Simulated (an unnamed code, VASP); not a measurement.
## WC: VASP beside the unnamed code

```xyz
2
Lattice="0.0000 2.1927 2.1927 2.4804 0.0000 2.1927 2.4804 2.1927 0.0000" Properties=species:S:1:pos:R:3 pbc="T T T"
W     0.0000    0.0000    0.0000
C     2.4804    2.1927    2.1927
```

Change from the starting cell: strain +0.1312 x Voigt [1, 0, 0, 0, 0, 0], atoms carried along.

Alike in both runs: task single point; functional PBEsol; k mesh 18 × 18 × 18; occupations gaussian, width 0.15 eV; no spin polarisation.

|  | VASP | unnamed code |
| --- | --- | --- |
| version | VASP 6.6.1 | unnamed code |
| potentials or method | VASP PAW PBE potentials, release 64 (W_sv, C) | scalar-relativistic, plane waves, PAW |
| plane-wave cutoff (eV) | 520 | 420 |
| valence electrons in the cell | 18 | 18 |

VASP gave:

```
gap on the k mesh at the Fermi level (eV)                     : none
pressure (GPa)                                                : -33.6
traceless stress, the component that is largest in VASP (GPa) : -13.43
```

**Question.** Estimate the unnamed code's values.

**Answer.** gap on the k mesh at the Fermi level (eV): none; pressure (GPa): -34.2; traceless stress, the component that is largest in VASP (GPa): -13.24.

VASP's potentials were made for PBE, not for PBEsol. A gap of «none» marks a metal or a gap that the smearing closes. Both programs put the cell under strong tension, so it lies far from rest at this level.

Spin-orbit coupling is off throughout. Noted on VASP's run: the cell as given lies far from equilibrium.

Time and hardware:

|  | VASP | unnamed code |
| --- | --- | --- |
| wall time | not given | 5.8 s |
| run on | 1 core | 1 thread |
| processor | AMD EPYC 7571 | not recorded |
| launch command | `mpirun -np 1 vasp_std > vasp.out` | `dft run input.yaml --threads 1 --pin off --max-ram 1228MiB --backend cpu --events-out ev --progress --plain --runs-dir out` |

Each time is that of a single run on a host shared with other jobs, which can slow it. A run may also have computed things that aren't shown. The unnamed code was a development build. These times show the scale of the cost.
